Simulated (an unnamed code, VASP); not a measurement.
**One calculation of TaPtAu, two programs**

Contents of INCAR:

```
SYSTEM = TaPtAu
PREC = Accurate
ENCUT = 600
EDIFF = 1E-6
ISMEAR = 0
SIGMA = 0.1
LREAL = .False.
LASPH = .True.
NELM = 60
ALGO = Fast
ISIF = 3
LWAVE = .False.
LCHARG = .False.
GGA = PE
IBRION = 2
NSW = 100
EDIFFG = -0.01
```

File KPOINTS:

```
regular mesh
0
Gamma
  10 10 6
  0 0 0
```

Contents of POSCAR:

```
TaPtAu
1.0
    3.9546313421      0.0000000000      0.0000000000
    0.0000000000      3.9546313421      0.0000000000
    0.0000000000      0.0000000000      6.8149174113
Ta Pt Au
2 2 2
Direct
    0.5000000000      0.0000000000      0.7071988604
    0.0000000000      0.5000000000      0.2928011396
    0.5000000000      0.5000000000      0.0000000000
    0.0000000000      0.0000000000      0.0000000000
    0.5000000000      0.0000000000      0.3147395359
    0.0000000000      0.5000000000      0.6852604641
```

Input for the unnamed code:

```yaml
crystal:
  lattice:
    - [3.9546313421, 0.0, 0.0]
    - [0.0, 3.9546313421, 0.0]
    - [0.0, 0.0, 6.8149174113]
  atoms:
    - { symbol: Ta, position: [0.5, 0.0, 0.7071988604] }
    - { symbol: Ta, position: [0.0, 0.5, 0.2928011396] }
    - { symbol: Pt, position: [0.5, 0.5, 0.0] }
    - { symbol: Pt, position: [0.0, 0.0, 0.0] }
    - { symbol: Au, position: [0.5, 0.0, 0.3147395359] }
    - { symbol: Au, position: [0.0, 0.5, 0.6852604641] }
basis:
  ecutwfc: 420
kpoints:
  mp_grid: { grid: [10, 10, 6] }
hamiltonian:
  xc: pbe
scf:
  occupations: { method: gaussian, width: 0.1 }
output:
  forces: true
  stress: true
  eigenvalues: true
  write_density: true
  write_potential: true
  elf: true
  volumetric_format: npy
relax:
  adjacent_minimum: "off"
  f_tol: 0.01
  max_steps: 80
  cell: { stress_tol: 0.05 }
```

Alike in both runs: task relaxation of cell and atoms; functional PBE; k mesh 10 × 10 × 6; occupations gaussian, width 0.1 eV; no spin polarisation.

|  | VASP | unnamed code |
| --- | --- | --- |
| version | VASP 6.6.1 | unnamed code |
| potentials or method | VASP PAW PBE potentials, release 64 (Ta_pv, Pt, Au) | scalar-relativistic, plane waves, PAW |
| plane-wave cutoff (eV) | 600 | 420 |
| valence electrons in the cell | 64 | 100 |

The unnamed code gave:

```
gap on the k mesh at the Fermi level, each at its own relaxed structure (eV)  : none
relaxed volume (Å³/atom)                                                      : 17.76
relaxed length of the cell vector where the two differ most in proportion (Å) : 6.815
```

Question: What did VASP give for the same quantities?

Answer: gap on the k mesh at the Fermi level, each at its own relaxed structure (eV): none; relaxed volume (Å³/atom): 17.73; relaxed length of the cell vector where the two differ most in proportion (Å): 6.812.

A gap of «none» marks a metal or a gap that the smearing closes. VASP's potentials hold 64 valence electrons a cell and the unnamed code's 100, so a difference there can come from the potentials and not from the codes.

Neither program's run includes spin-orbit coupling.

Time and hardware:

|  | unnamed code | VASP |
| --- | --- | --- |
| wall time | 272 s | not given |
| run on | 1 thread | 1 core |
| processor | Arm Neoverse N1 | Intel Xeon Platinum 8488C (Sapphire Rapids) |
| launch command | `dft run input.yaml --threads 1 --pin off --max-ram 2560MiB --backend cpu --events-out ev --progress --plain --runs-dir out` | `mpirun -np 1 vasp_std > vasp.out` |

Each run was timed once on a shared host, so it is rough. The unnamed code's time covers its whole relaxation, of 4 steps. The unnamed code was a development build.
